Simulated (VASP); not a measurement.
Wanted: the native input for a VASP 6.6.1 run.

```yaml
Task: single point
Functional: PBE
Potentials_or_basis: VASP PAW PBE potentials, release 64 (Cu)
Cutoff: 520 eV
k_mesh: 1 × 1 × 1
Occupations: fermi-dirac, width 0.1 eV
Spin: collinear spin
Starting_moments: "[1.0] μB"
Dipole_correction: no
Further_INCAR_settings: ALGO = Normal; EDIFF = 1e-06; NBANDS = 16
```

The structure of Cu lies in POSCAR:

```
Cu
1.0
    8.5000000000      0.0000000000      0.0000000000
    0.0000000000      8.8000000000      0.0000000000
    0.0000000000      0.0000000000      9.1000000000
Cu
1
Direct
    0.5021050700      0.5044005300      0.4966902100
```

The input as run:

INCAR

```
PREC = Accurate ; ENCUT = 520
EDIFF = 1E-6 ; ISMEAR = -1
SIGMA = 0.1 ; LREAL = False
LASPH = True ; NELM = 200
ALGO = Normal ; ISIF = 2
LWAVE = False ; LCHARG = True
ISPIN = 2 ; MAGMOM = 1
LORBIT = 11 ; LMAXMIX = 4
GGA = PE ; LELF = True
LVHAR = True ; NBANDS = 16
GGA_COMPAT = False
```

KPOINTS

```
Automatic mesh
0
Gamma
  1 1 1
```

Potentials or basis: VASP PAW PBE potentials, release 64 (Cu).

Command:

```console
$ cat potpaw_PBE.64/Cu/POTCAR > POTCAR
$ mpirun -np 1 vasp_gam > vasp.out
```

It gave:

```yaml
Gap_between_the_frontier_levels: 0.88 eV
Net_moment: 0.98 μB per cell
Site_moments: Cu +0.32 μB
Valence_electrons_inside_the_program's_atomic_spheres: Cu 9.77
```

Run time: 2 min on 1 thread of Intel Xeon 8259CL (shared host), peak memory 0.83 GiB.
